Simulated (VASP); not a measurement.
Runs of VASP 6.6.1 on Be2Si. The structure is that of space group Fm-3m (No. 225), or close to it. The cells are those of the table. 

```tsv
level	potentials or basis	cell	k mesh	smearing	gap on the mesh (eV)	pressure (GPa)
PBE	VASP PAW PBE potentials, release 64 (Be, Si)	a = 3.978 Å, angles 60.0°, 3 atoms	7 × 7 × 3	gaussian 0.1 eV	none	(a)
LDA	VASP PAW LDA potentials, release 64 (Be, Si)	a = 3.734 Å, angles 60.0°, 3 atoms	4 × 4 × 4, shifted	gaussian 0.0680285 eV	none	-3.7
PBE	VASP PAW PBE potentials, release 64 (Be, Si)	a = 3.734 Å, angles 60.0°, 3 atoms	4 × 4 × 4, shifted	gaussian 0.1 eV	none	0.5
PBE	VASP PAW PBE potentials, release 64 (Be, Si)	a = 3.807 Å, angles 60.0°, 3 atoms	8 × 8 × 8	gaussian 0.1 eV	none	-5.0
```

Alike in all rows: task single point; no spin polarisation; cutoff (eV) 600.

**Question.** Fill in the values left out.

**Answer.** (a) -13.2.

Caveats: some runs use coarse meshes; the cell stands under tension (at least some runs).

A gap of «none» marks levels without a gap at the run's occupations.

Wall times with 3 atoms in the input: PBE single point (3 runs), 12 to 48 s each; LDA single point, 8.7 min. They ran on one MPI rank of Intel Xeon (Emerald Rapids) or Intel Xeon 8481C. Launch command: `mpirun -np 1 vasp_std > vasp.out`. This isn't a like-for-like benchmark. The hosts were shared with other jobs, which can slow a run.
